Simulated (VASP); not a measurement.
# ZnSe (R3m) in VASP: single point with r2SCAN

Aim: the single point of ZnSe with r2SCAN.

All numbers are computed with VASP 6.6.1; they aren't measurements. Logs are shortened: lines on timing, memory, paths and dates and some standing lists are left out, and cuts for length are marked.

## (1) The cell of the first run

Symmetry: R3m, No. 160, trigonal system. The conventional cell has a = 4.166 Å, b = 4.166 Å, c = 9.583 Å, α = 90.00°, β = 90.00°, γ = 120.00°. Zn (site symmetry 3m) has 4 Se at 2.46 to 2.52 Å within 3.2 Å. Within 3.2 Å of Se (site symmetry 3m) lie 4 Zn at 2.46 to 2.52 Å.

## (2) Single point, r2SCAN, non-collinear spin, zero start, spin-orbit coupling (epitaxial 111 strain +4.0%)

POSCAR reads:

```
ZnSe
1.0
   -0.1196111986      2.8261063131      2.8261063131
    2.8261063131     -0.1196111986      2.8261063131
    2.8261063131      2.8261063131     -0.1196111986
Zn Se
1 1
Direct
   -0.0031870369     -0.0031870369     -0.0031870369
    0.2531870369      0.2531870369      0.2531870369
```

INCAR.step1 reads:

```
SYSTEM = ZnSe
PREC = Accurate ; ENCUT = 520
ISMEAR = -1 ; SIGMA = 0.02
LREAL = .FALSE. ; LASPH = .TRUE.
NELM = 150 ; MAGMOM = 0 0 0 0 0 0
LSORBIT = .TRUE. ; GGA_COMPAT = .FALSE.
NBANDS = 30 ; GGA = PE
ALGO = Normal ; EDIFF = 1E-4
LWAVE = .TRUE. ; LCHARG = .FALSE.
```

INCAR.step2 reads:

```
SYSTEM = ZnSe
PREC = Accurate ; ENCUT = 520
EDIFF = 1E-6 ; ISMEAR = -1
SIGMA = 0.02 ; LREAL = .FALSE.
LASPH = .TRUE. ; NELM = 150
ALGO = Normal ; ISIF = 2
LWAVE = .FALSE. ; LCHARG = .FALSE.
MAGMOM = 0 0 0 0 0 0 ; LORBIT = 11
LSORBIT = .TRUE. ; GGA_COMPAT = .FALSE.
LORBMOM = .TRUE. ; METAGGA = R2SCAN
LMIXTAU = .TRUE. ; NBANDS = 30
ISTART = 1
```

KPOINTS reads:

```
regular mesh
0
G
  8 8 8
  0 0 0
```

Potentials or basis: VASP PAW PBE potentials, release 64 (Zn, Se).

Run with:

```sh
$ cat potpaw_PBE.64/Zn/POTCAR potpaw_PBE.64/Se/POTCAR > POTCAR
$ cp INCAR.step1 INCAR
$ mpirun -np 1 vasp_ncl > vasp.out
$ cp INCAR.step2 INCAR
$ mpirun -np 1 vasp_ncl > vasp.out
```

OUTCAR:

```text
SYSTEM = ZnSe
   PREC = Accurate
   ENCUT = 520
   EDIFF = 1E-6
   ISMEAR = -1
   LREAL = .FALSE.
   LASPH = .TRUE.
   NELM = 150
   ISIF = 2
   LORBIT = 11
   LSORBIT = .TRUE.
   METAGGA = R2SCAN
   ISTART = 1

 ion  position               nearest neighbor table
   1  0.997  0.997  0.997-   2 2.46   2 2.52   2 2.52   2 2.52
   2  0.253  0.253  0.253-   1 2.46   1 2.52   1 2.52   1 2.52

  LATTYP: Found a trigonal (rhomboedric) cell.
 ALAT       =     3.9985072996
 COS(alpha) =     0.4572667779

  Lattice vectors:

 A1 = (  -0.1196111986,   2.8261063131,   2.8261063131)
 A2 = (   2.8261063131,  -0.1196111986,   2.8261063131)
 A3 = (   2.8261063131,   2.8261063131,  -0.1196111986)

Analysis of symmetry for initial positions (statically):
=====================================================================
 Subroutine PRICEL returns:
 Original cell was already a primitive cell.

 Routine SETGRP: Setting up the symmetry group for a
 trigonal (rhombohedral) supercell.

 Subroutine GETGRP returns: Found  6 space group operations
 (whereof  6 operations were pure point group operations)
 out of a pool of 12 trial point group operations.

The static configuration has the point symmetry C_3v.

Analysis of symmetry for dynamics (positions and initial velocities):
=====================================================================
 Subroutine PRICEL returns:
 Original cell was already a primitive cell.

 Routine SETGRP: Setting up the symmetry group for a
 trigonal (rhombohedral) supercell.

 Subroutine GETGRP returns: Found  6 space group operations
 (whereof  6 operations were pure point group operations)
 out of a pool of 12 trial point group operations.

The dynamic configuration has the point symmetry C_3v.

Analysis of structural, dynamic, and magnetic symmetry:
=====================================================================
 Subroutine PRICEL returns:
 Original cell was already a primitive cell.

 Routine SETGRP: Setting up the symmetry group for a
 trigonal (rhombohedral) supercell.

 Subroutine GETGRP returns: Found  6 space group operations
 (whereof  6 operations were pure point group operations)
 out of a pool of 12 trial point group operations.

The overall configuration has the point symmetry C_3v.

 Subroutine INISYM returns: Found  6 space group operations
 (whereof  6 operations are pure point group operations),
 and found     1 'primitive' translations

----------------------------------------------------------------------------------------

                                     Primitive cell

  volume of cell :      48.0078

  direct lattice vectors                    reciprocal lattice vectors
[... 962 lines left out ...]

  FREE ENERGIE OF THE ION-ELECTRON SYSTEM (eV)
  ---------------------------------------------------
  free  energy   TOTEN  =       -24.8745889879 eV

  energy  without entropy=      -24.8745889879  energy(sigma->0) =      -24.87458899

 orbital moment (x)

 # of ion     p       d       tot
 ----------------------------------------
  1        -0.000  -0.000  -0.000
  2         0.000   0.000   0.000
 ----------------------------------------
            0.000  -0.000  -0.000

 orbital moment (y)

 # of ion     p       d       tot
 ----------------------------------------
  1         0.000  -0.000   0.000
  2         0.000   0.000   0.000
 ----------------------------------------
            0.000  -0.000   0.000

 orbital moment (z)

 # of ion     p       d       tot
 ----------------------------------------
  1         0.000   0.000   0.000
  2         0.000   0.000   0.000
 ----------------------------------------
            0.000   0.000   0.000

 Spin-Orbit-Coupling matrix elements

 Ion:    1  E_soc:     -0.0079757
 l=   1
     0.0000000    -0.0004078    -0.0004078
    -0.0004078     0.0000000    -0.0004078
    -0.0004078    -0.0004078     0.0000000
 l=   2
     0.0000000    -0.0001867     0.0000000    -0.0001867    -0.0007347
    -0.0001867     0.0000000    -0.0005510    -0.0001867    -0.0001837
     0.0000000    -0.0005510     0.0000000    -0.0005510     0.0000000
    -0.0001867    -0.0001867    -0.0005510     0.0000000    -0.0001837
    -0.0007347    -0.0001837     0.0000000    -0.0001837     0.0000000
 l=   3
     0.0000000     0.0000000     0.0000000     0.0000000     0.0000000     0.0000000     0.0000000
     0.0000000     0.0000000     0.0000000     0.0000000     0.0000000     0.0000000     0.0000000
     0.0000000     0.0000000     0.0000000     0.0000000     0.0000000     0.0000000     0.0000000
     0.0000000     0.0000000     0.0000000     0.0000000     0.0000000     0.0000000     0.0000000
     0.0000000     0.0000000     0.0000000     0.0000000     0.0000000     0.0000000     0.0000000
     0.0000000     0.0000000     0.0000000     0.0000000     0.0000000     0.0000000     0.0000000
     0.0000000     0.0000000     0.0000000     0.0000000     0.0000000     0.0000000     0.0000000

 Ion:    2  E_soc:     -0.0352469
 l=   1
     0.0000000    -0.0058676    -0.0058676
    -0.0058676     0.0000000    -0.0058676
    -0.0058676    -0.0058676     0.0000000
 l=   2
     0.0000000    -0.0000035     0.0000000    -0.0000035    -0.0000034
    -0.0000035     0.0000000    -0.0000026    -0.0000035    -0.0000009
     0.0000000    -0.0000026     0.0000000    -0.0000026     0.0000000
    -0.0000035    -0.0000035    -0.0000026     0.0000000    -0.0000009
    -0.0000034    -0.0000009     0.0000000    -0.0000009     0.0000000
 l=   3
     0.0000000     0.0000000     0.0000000     0.0000000     0.0000000     0.0000000     0.0000000
     0.0000000     0.0000000     0.0000000     0.0000000     0.0000000     0.0000000     0.0000000
     0.0000000     0.0000000     0.0000000     0.0000000     0.0000000     0.0000000     0.0000000
     0.0000000     0.0000000     0.0000000     0.0000000     0.0000000     0.0000000     0.0000000
     0.0000000     0.0000000     0.0000000     0.0000000     0.0000000     0.0000000     0.0000000
     0.0000000     0.0000000     0.0000000     0.0000000     0.0000000     0.0000000     0.0000000
     0.0000000     0.0000000     0.0000000     0.0000000     0.0000000     0.0000000     0.0000000

 total charge

# of ion       s       p       d       tot
------------------------------------------
    1        0.498   0.401   9.799  10.699
    2        1.433   2.452   0.026   3.911
--------------------------------------------------
tot          1.932   2.853   9.825  14.609

 magnetization (x)

# of ion       s       p       d       tot
------------------------------------------
    1       -0.000  -0.000   0.000  -0.000
    2       -0.000   0.000   0.000  -0.000
--------------------------------------------------
tot         -0.000  -0.000   0.000  -0.000

 magnetization (y)

# of ion       s       p       d       tot
------------------------------------------
    1        0.000   0.000   0.000   0.000
    2        0.000   0.000   0.000   0.000
--------------------------------------------------
tot          0.000   0.000   0.000   0.000

 magnetization (z)

# of ion       s       p       d       tot
------------------------------------------
    1        0.000   0.000   0.000   0.000
    2        0.000  -0.000   0.000  -0.000
--------------------------------------------------
tot          0.000  -0.000   0.000   0.000
```

OUTCAR.step1:

```text
SYSTEM = ZnSe
   PREC = Accurate
   ENCUT = 520
   ISMEAR = -1
   LREAL = .FALSE.
   LASPH = .TRUE.
[... 1078 lines left out ...]
     0.0000000     0.0000000     0.0000000     0.0000000     0.0000000     0.0000000     0.0000000
     0.0000000     0.0000000     0.0000000     0.0000000     0.0000000     0.0000000     0.0000000
     0.0000000     0.0000000     0.0000000     0.0000000     0.0000000     0.0000000     0.0000000
     0.0000000     0.0000000     0.0000000     0.0000000     0.0000000     0.0000000     0.0000000
     0.0000000     0.0000000     0.0000000     0.0000000     0.0000000     0.0000000     0.0000000
     0.0000000     0.0000000     0.0000000     0.0000000     0.0000000     0.0000000     0.0000000

=======================================================================

 ========================================================
```

OSZICAR.step1:

```text
N       E                     dE             d eps       ncg     rms          rms(c)
DAV:   1     0.122297954285E+03    0.12230E+03   -0.81686E+03  7200   0.135E+03
DAV:   2     0.643711365107E+01   -0.11586E+03   -0.10882E+03  7238   0.316E+02
DAV:   3    -0.604532604564E+01   -0.12482E+02   -0.12317E+02  8376   0.994E+01
DAV:   4    -0.632201712912E+01   -0.27669E+00   -0.27626E+00  8312   0.153E+01
DAV:   5    -0.632351008939E+01   -0.14930E-02   -0.14929E-02  8110   0.108E+00    0.435E+00
DAV:   6    -0.603781592046E+01    0.28569E+00   -0.48111E-01 10058   0.248E+01    0.333E+00
DAV:   7    -0.602496130779E+01    0.12855E-01   -0.24926E-01  8052   0.410E+00    0.142E+00
DAV:   8    -0.602518869721E+01   -0.22739E-03   -0.53570E-03  8022   0.801E-01    0.542E-01
DAV:   9    -0.602543713154E+01   -0.24843E-03   -0.91205E-04  8816   0.491E-01    0.242E-01
DAV:  10    -0.602554863840E+01   -0.11151E-03   -0.18055E-04  7362   0.110E-01    0.572E-02
DAV:  11    -0.602561563462E+01   -0.66996E-04   -0.64823E-05  6570   0.150E-01
   1 F= -.60256156E+01 E0= -.60256156E+01  d E =-.182575E-10  mag=    -0.0000    -0.0000    -0.0000
```

Run time: 41 min. Hardware: 1 thread of Oxide Virtual Turin-like, shared host; peak memory 0.46 GiB.

Results:

```yaml
Free_energy: -24.8746 eV
Pressure: -3.0 GPa
Net_moment: 0.00 μB per cell
Valence_electrons_inside_the_program's_atomic_spheres: Zn 10.70; Se 3.91
```

Moments on the atoms (μB; x, y, z):
```
Zn  0.00 0.00 0.00
Se  0.00 0.00 0.00
```

Caveat: the cell differs from its parent crystal (epitaxial 111 strain +4.0%); the cell stands under tension; the PAW data sets were made with another functional, which shifts forces and pressure a little.
